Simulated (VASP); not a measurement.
# BAsF2 in VASP: single point with PBE+D3(BJ)

Aim: the single point of BAsF2 with PBE+D3(BJ).

All numbers are computed with VASP 6.6.1; they aren't measurements. Logs are shortened: lines on timing, memory, paths and dates and some standing lists are left out, and cuts for length are marked.

## (1) The cell of the first run

The cell holds a slab with vacuum, 4 atoms: a = 3.493 Å, b = 3.493 Å, c = 32.000 Å, α = 90.00°, β = 90.00°, γ = 120.00°.

## (2) Single point, PBE+D3(BJ)

INCAR

```
SYSTEM = BAsF2
PREC     = Accurate       ! precision mode
ENCUT    = 520            ! plane-wave cutoff, eV
EDIFF    = 1E-6           ! SCF threshold, eV
ISMEAR   = 0              ! smearing method
SIGMA    = 0.02           ! smearing width, eV
LREAL    = .FALSE.        ! projectors in reciprocal space
LASPH    = .TRUE.         ! aspherical terms in the spheres
NELM     = 120            ! most SCF steps
ALGO     = Normal         ! electronic algorithm
ISIF     = 2              ! what is computed and relaxed
LWAVE    = .FALSE.        ! write WAVECAR
LCHARG   = .TRUE.         ! write CHGCAR
LDIPOL   = .TRUE.       
IDIPOL   = 3            
DIPOL    = 0.5 0.5 0.497
GGA      = PE             ! functional
IVDW     = 12             ! dispersion correction
LELF     = .TRUE.         ! ELF
LVHAR    = .TRUE.       
LVACPOTAV= .TRUE.       
NBANDS   = 19             ! bands
GGA_COMPAT= .FALSE.      
NELMDL   = -8
```

KPOINTS

```
Automatic mesh
0
G
  9 9 1
  0 0 0
```

POSCAR

```
BAsF2
1.0
    3.4926200417      0.0000000000      0.0000000000
   -1.7463100209      3.0246976819      0.0000000000
    0.0000000000      0.0000000000     32.0000000000
B As F
1 1 2
Direct
    0.3333333333      0.6666666667      0.5100569582
    0.6666666667      0.3333333333      0.4902305204
    0.3333333333      0.6666666667      0.5532199868
    0.6666666667      0.3333333333      0.4355550346
```

Potentials or basis: VASP PAW PBE potentials, release 64 (B, As, F).

On the command line:

```
$ cat potpaw_PBE.64/B/POTCAR potpaw_PBE.64/As/POTCAR potpaw_PBE.64/F/POTCAR > POTCAR
$ mpirun -np 1 vasp_std > vasp.out
```

OUTCAR:

```text
SYSTEM = BAsF2
   PREC = Accurate
   ENCUT = 520
   EDIFF = 1E-6
   ISMEAR = 0
   LREAL = .FALSE.
   LASPH = .TRUE.
   NELM = 120
   ISIF = 2
   GGA = PE
   IVDW = 12
   NELMDL = -8
 IVDW          = 12

 ion  position               nearest neighbor table
   1  0.333  0.667  0.510-   3 1.38   2 2.11   2 2.11   2 2.11
   2  0.667  0.333  0.490-   4 1.75   1 2.11   1 2.11   1 2.11
   3  0.333  0.667  0.553-   1 1.38
   4  0.667  0.333  0.436-   2 1.75

  LATTYP: Found a hexagonal cell.
 ALAT       =     3.4926200417
 C/A-ratio  =     9.1621761365

  Lattice vectors:

 A1 = (   3.4926200417,   0.0000000000,   0.0000000000)
 A2 = (  -1.7463100209,   3.0246976819,   0.0000000000)
 A3 = (   0.0000000000,   0.0000000000,  32.0000000000)

Analysis of symmetry for initial positions (statically):
=====================================================================
 Subroutine PRICEL returns:
 Original cell was already a primitive cell.

 Routine SETGRP: Setting up the symmetry group for a
 hexagonal supercell.

 Subroutine GETGRP returns: Found  6 space group operations
 (whereof  6 operations were pure point group operations)
 out of a pool of 24 trial point group operations.

The static configuration has the point symmetry C_3v.

Analysis of symmetry for dynamics (positions and initial velocities):
=====================================================================
 Subroutine PRICEL returns:
 Original cell was already a primitive cell.

 Routine SETGRP: Setting up the symmetry group for a
 hexagonal supercell.

 Subroutine GETGRP returns: Found  6 space group operations
 (whereof  6 operations were pure point group operations)
 out of a pool of 24 trial point group operations.

The dynamic configuration has the point symmetry C_3v.

 Subroutine INISYM returns: Found  6 space group operations
 (whereof  6 operations are pure point group operations),
 and found     1 'primitive' translations

----------------------------------------------------------------------------------------

                                     Primitive cell

  volume of cell :     338.0518

  direct lattice vectors                    reciprocal lattice vectors
     3.492620042  0.000000000  0.000000000     0.286318004  0.165305777  0.000000000
    -1.746310021  3.024697682  0.000000000     0.000000000  0.330611554  0.000000000
     0.000000000  0.000000000 32.000000000     0.000000000  0.000000000  0.031250000

  length of vectors
     3.492620042  3.492620042 32.000000000     0.330611554  0.330611554  0.031250000

  position of ions in fractional coordinates (direct lattice)
     0.333333333  0.666666667  0.510056958
     0.666666667  0.333333333  0.490230520
     0.333333333  0.666666667  0.553219987
     0.666666667  0.333333333  0.435555035

  ion indices of the primitive-cell ions
   primitive index   ion index
                 1           1
                 2           2
                 3           3
                 4           4

----------------------------------------------------------------------------------------

 KPOINTS: Automatic mesh

Automatic generation of k-mesh.
 Grid dimensions read from file:
 generate k-points for:    9    9    1

 Generating k-lattice:

  Cartesian coordinates                     Fractional coordinates (reciprocal lattice)
     0.031813112  0.018367309  0.000000000     0.111111111  0.000000000  0.000000000
     0.000000000  0.036734617  0.000000000     0.000000000  0.111111111  0.000000000
     0.000000000  0.000000000  0.031250000     0.000000000  0.000000000  1.000000000

  Length of vectors
     0.036734617  0.036734617  0.031250000

  Shift w.r.t. Gamma in fractional coordinates (k-lattice)
     0.000000000  0.000000000  0.000000000

 Subroutine IBZKPT returns following result:
 ===========================================

 Found     12 irreducible k-points:

 Following reciprocal coordinates:
            Coordinates               Weight
  0.000000  0.000000  0.000000      1.000000
  0.111111  0.000000  0.000000      6.000000
  0.222222  0.000000  0.000000      6.000000
  0.333333  0.000000  0.000000      6.000000
  0.444444  0.000000  0.000000      6.000000
  0.111111  0.111111  0.000000      6.000000
  0.222222  0.111111  0.000000     12.000000
  0.333333  0.111111  0.000000     12.000000
  0.444444  0.111111  0.000000      6.000000
  0.222222  0.222222  0.000000      6.000000
  0.333333  0.222222  0.000000     12.000000
  0.333333  0.333333  0.000000      2.000000
   k-points           NKPTS =     12   k-points in BZ     NKDIM =     12   number of bands    NBANDS=     19
   number of dos      NEDOS =    301   number of ions     NIONS =      4
   total plane-waves  NPLWV = 188160
   dimension x,y,z NGX =    28 NGY =   28 NGZ =  240
   dimension x,y,z NGXF=    56 NGYF=   56 NGZF=  480
   ions per type =               1   1   2
   NGX,Y,Z   is equivalent  to a cutoff of  13.33, 13.33, 12.47 a.u.
   NGXF,Y,Z  is equivalent  to a cutoff of  26.66, 26.66, 24.94 a.u.
 SYSTEM =  BAsF2
   PREC   = accura    normal or accurate (medium, high low for compatibility)
   ISTART =      0    job   : 0-new  1-cont  2-samecut
   ICHARG =      2    charge: 1-file 2-atom 10-const
   ISPIN  =      1    spin polarized calculation?
   LNONCOLLINEAR =      F non collinear calculations
   LSORBIT =      F    spin-orbit coupling
   LASPH  =      T    aspherical Exc in radial PAW
   ENCUT  =  520.0 eV  38.22 Ry    6.18 a.u.   6.49  6.49 59.50*2*pi/ulx,y,z
   NELM   =    120;   NELMIN=  2; NELMDL= -8     # of ELM steps
   EDIFF  = 0.1E-05   stopping-criterion for ELM
   LREAL  =      F    real-space projection
   EDIFFG = 0.1E-04   stopping-criterion for IOM
   NSW    =      0    number of steps for IOM
   IBRION =     -1    ionic relax: 0-MD 1-quasi-New 2-CG
   NFREE  =      0    steps in history (QN), initial steepest desc. (CG)
   ISIF   =      2    stress and relaxation
   ISYM   =      2    0-nonsym 1-usesym 2-fastsym
   POTIM  = 0.5000    time-step for ionic-motion
   TEBEG  =    0.0;   TEEND  =   0.0 temperature during run
   PSTRESS=    0.0 pullay stress
   NELECT =      22.0000    total number of electrons
   NUPDOWN=      -1.0000    fix difference up-down
   EMIN   =  10.00;   EMAX   =-10.00  energy-range for DOS
   EFERMI =   0.00;   METHOD = LEGACY
   ISMEAR =     0;   SIGMA  =   0.02  broadening in eV -4-tet -1-fermi 0-gaus
   EFERMI_NEDOS =   21; number of points for ismear=-14 and -15
   IALGO  =     38    algorithm
   IMIX   =      4    mixing-type and parameters
     AMIX     =   0.40;   BMIX     =  1.00
     AMIX_MAG =   1.60;   BMIX_MAG =  1.00
  volume/ion in A,a.u.               =      84.51       570.32
  Fermi-wavevector in a.u.,A,eV,Ry     =   0.658498  1.244381  5.899758  0.433620
  Thomas-Fermi vector in A             =   1.730339
   LORBIT       =      0    0 simple, 1 ext, 2 COOP (PROOUT), +10 PAW based schemes
   GGA     = PE    functional components
   LHFCALC =     F    Hartree Fock is set to
   AEXX    =    0.0000 exact exchange contribution
   IVDW    =    12    specifies the selected vdW correction
   LEPSILON=     F    determine dielectric tensor
   LRPA    =     F    only Hartree local field effects (RPA)
 non-spin polarized calculation
 Gauss-broadening in eV      SIGMA  =   0.02
  energy-cutoff  :      520.00
  volume of cell :      338.05
 maximum number of plane-waves:      9203
 NGX is ok and might be reduce to    28
   NGX = 13   NGY = 13   NGZ =119

 number of electron      21.9999992 magnetization

 dipolmoment           0.000000      0.000000     -0.031205 electrons x Angstroem

 Free energy of the ion-electron system (eV)
  ---------------------------------------------------
  ext. energy  EPLUGINS =         0.00000000
  ---------------------------------------------------
  free energy    TOTEN  =       -20.45651881 eV

  energy without entropy =      -20.45651881  energy(sigma->0) =      -20.45651881

 E-fermi :  -5.2372     XC(G=0):  -1.8266

 val. band max:       -5.4088194740   @ k =   0.0000   0.0000   0.0000
 cond. band min:      -4.4174258583   @ k =   0.0000   0.0000   0.0000
 fundamental gap:      0.9913936158
 Fermi energy:        -5.2371758804

 k-point     1 :       0.0000    0.0000    0.0000
  band No.  band energies     occupation
      1     -30.2394      2.00000
      2     -29.3807      2.00000
      3     -18.3108      2.00000
      4     -13.1025      2.00000
      5     -11.1957      2.00000
      6     -10.6682      2.00000
[... 11 lines left out ...]
     18       1.4404      0.00000
     19       1.8593      0.00000

 k-point     2 :       0.1111    0.0000    0.0000
  band No.  band energies     occupation
      1     -30.2308      2.00000
      2     -29.3724      2.00000
      3     -18.1819      2.00000
      4     -13.0988      2.00000
      5     -11.2913      2.00000
      6     -10.7337      2.00000
[... 11 lines left out ...]
     18       1.6333      0.00000
     19       2.0552      0.00000

 k-point     3 :       0.2222    0.0000    0.0000
  band No.  band energies     occupation
      1     -30.2092      2.00000
      2     -29.3516      2.00000
      3     -17.8092      2.00000
      4     -13.1267      2.00000
      5     -11.5603      2.00000
      6     -10.9742      2.00000
[... 11 lines left out ...]
     18       2.2150      0.00000
     19       2.6480      0.00000

 k-point     4 :       0.3333    0.0000    0.0000
  band No.  band energies     occupation
      1     -30.1844      2.00000
      2     -29.3276      2.00000
      3     -17.2551      2.00000
      4     -13.3372      2.00000
      5     -11.9358      2.00000
      6     -11.2972      2.00000
[... 143 lines left out ...]
     18       3.6732      0.00000
     19       3.8326      0.00000

 k-point    11 :       0.3333    0.2222    0.0000
  band No.  band energies     occupation
      1     -30.1612      2.00000
      2     -29.3050      2.00000
      3     -16.5063      2.00000
      4     -13.7296      2.00000
      5     -12.0350      2.00000
      6     -11.7010      2.00000
[... 11 lines left out ...]
     18       4.9461      0.00000
     19       5.1845      0.00000

 k-point    12 :       0.3333    0.3333    0.0000
  band No.  band energies     occupation
      1     -30.1570      2.00000
      2     -29.3009      2.00000
      3     -16.3286      2.00000
      4     -13.7885      2.00000
      5     -12.0584      2.00000
      6     -11.7901      2.00000
[... 11 lines left out ...]
     18       5.7509      0.00000
     19       5.9367      0.00000

------------------------ aborting loop because EDIFF is reached ----------------------------------------

 vacuum level on the upper side and lower side of the slab       (xc-potential included)        -0.221         0.094

 Edisp (eV)   -0.38083

 E8    (eV) :    -0.1461

  FORCE on cell =-STRESS in cart. coord.  units (eV):
  Direction    XX          YY          ZZ          XY          YZ          ZX
  --------------------------------------------------------------------------------------
  -------------------------------------------------------------------------------------
  Total       0.00612     0.00612     0.76240    -0.00000    -0.00000    -0.00000
  in kB       0.02903     0.02903     3.61337    -0.00000    -0.00000    -0.00000
  external pressure =        1.22 kB  Pullay stress =        0.00 kB

 VOLUME and BASIS-vectors are now :
 -----------------------------------------------------------------------------
  energy-cutoff  :      520.00
  volume of cell :      338.05
      direct lattice vectors                 reciprocal lattice vectors
     3.492620042  0.000000000  0.000000000     0.286318004  0.165305777  0.000000000
    -1.746310021  3.024697682  0.000000000     0.000000000  0.330611554  0.000000000
     0.000000000  0.000000000 32.000000000     0.000000000  0.000000000  0.031250000

 POSITION                                       TOTAL-FORCE (eV/Angst)
 -----------------------------------------------------------------------------------
     -0.00000      2.01647     16.32182        -0.000000      0.000000     -0.211793
      1.74631      1.00823     15.68738         0.000000      0.000000      0.270727
     -0.00000      2.01647     17.70304         0.000000      0.000000      0.236474
      1.74631      1.00823     13.93776        -0.000000     -0.000000     -0.295408
 -----------------------------------------------------------------------------------
    total drift:                                0.000000      0.000000      0.000339

  FREE ENERGIE OF THE ION-ELECTRON SYSTEM (eV)
  ---------------------------------------------------
  free  energy   TOTEN  =       -20.8373508738 eV

  energy  without entropy=      -20.8373508738  energy(sigma->0) =      -20.83735087

 vacuum level on the upper side and lower side of the slab         1.201         1.735
```

Wall time 3.9 min (1 thread of Intel Xeon 8481C, shared host); peak memory 0.48 GiB.

Results:

```yaml
Free_energy: -20.8374 eV
Largest_force: 0.295 eV/Å
Band_gap_on_the_k_mesh: 0.99 eV
Dispersion_energy_per_atom: -0.095 eV
Ionisation_potential_of_the_upper_face: 6.61 eV
```

Forces on the atoms (eV/Å):
```
B    0.000  0.000 -0.212
As   0.000  0.000  0.271
F    0.000  0.000  0.236
F    0.000  0.000 -0.295
```
